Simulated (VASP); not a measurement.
Write the native input for VASP 6.6.1 that does the following.

```
Task                               : single point
Functional                         : HSE06
Potentials or basis                : VASP PAW PBE potentials, release 64 (P, Al, Bi_d)
Cutoff                             : 520 eV
k mesh                             : 4 × 4 × 4
Occupations                        : fermi-dirac, width 0.02 eV
Spin                               : no spin polarisation
Dipole correction                  : no
Grid for exact exchange (PRECFOCK) : Normal
Further INCAR settings             : ALGO = Normal; EDIFF = 1e-06; NBANDS = 21
Share of exact exchange            : 0.25
Screening parameter                : 0.2079 1/Å
```

The system is Al2BiP.

```xyz
4
Lattice="4.1643 0.0000 0.0000 0.0000 4.1643 0.0000 0.0000 0.0000 5.9338" Properties=species:S:1:pos:R:3 pbc="T T T"
P     0.0000    0.0000    0.0000
Al    0.0000    2.0822    4.6511
Al    2.0822    0.0000    1.2827
Bi    2.0822    2.0822    2.9669
```

The input as run:

POSCAR

```
Al2BiP
1.0
    4.1643392615      0.0000000000      0.0000000000
    0.0000000000      4.1643392615      0.0000000000
    0.0000000000      0.0000000000      5.9337632070
P Al Bi
1 2 1
Direct
    0.0000000000      0.0000000000      0.0000000000
    0.0000000000      0.5000000000      0.7838296562
    0.5000000000      0.0000000000      0.2161703438
    0.5000000000      0.5000000000      0.5000000000
```

INCAR.step1

```
PREC = Accurate ; ENCUT = 520
EDIFF = 1E-5 ; ISMEAR = -1
SIGMA = 0.02 ; LREAL = False
LASPH = True ; NELM = 100
ALGO = Normal ; ISIF = 2
LWAVE = True ; LCHARG = False
GGA = PE ; NBANDS = 21
```

INCAR.step2

```
PREC = Accurate ; ENCUT = 520
EDIFF = 1E-6 ; ISMEAR = -1
SIGMA = 0.02 ; LREAL = False
LASPH = True ; NELM = 100
ALGO = Normal ; ISIF = 2
LWAVE = False ; LCHARG = False
GGA = PE ; LHFCALC = True
HFSCREEN = 0.2079 ; PRECFOCK = Normal
ISTART = 1 ; NBANDS = 21
```

KPOINTS

```
regular mesh
0
Gamma
  4 4 4
```

Potentials or basis: VASP PAW PBE potentials, release 64 (P, Al, Bi_d).

The run is started by

```sh
$ cat potpaw_PBE.64/P/POTCAR potpaw_PBE.64/Al/POTCAR potpaw_PBE.64/Bi_d/POTCAR > POTCAR
$ cp INCAR.step1 INCAR
$ mpirun -np 1 vasp_std > vasp.out
$ cp INCAR.step2 INCAR
$ mpirun -np 1 vasp_std > vasp.out
```

Results of the run:

The pressure is -0.4 GPa. The largest force is 0.029 eV/Å. The band gap on the k mesh is 0.64 eV (least direct gap 0.76 eV).

Caveat: the PAW data sets were made with another functional, which shifts forces and pressure a little; spin-orbit coupling is left out, which moves the levels of the heavy elements.

Run time: 37 min on 1 thread of Intel(R) Xeon(R) Platinum 8259CL CPU @ 2.50GHz (Skylake/Cascade Lake) (shared host), peak memory 0.37 GiB.
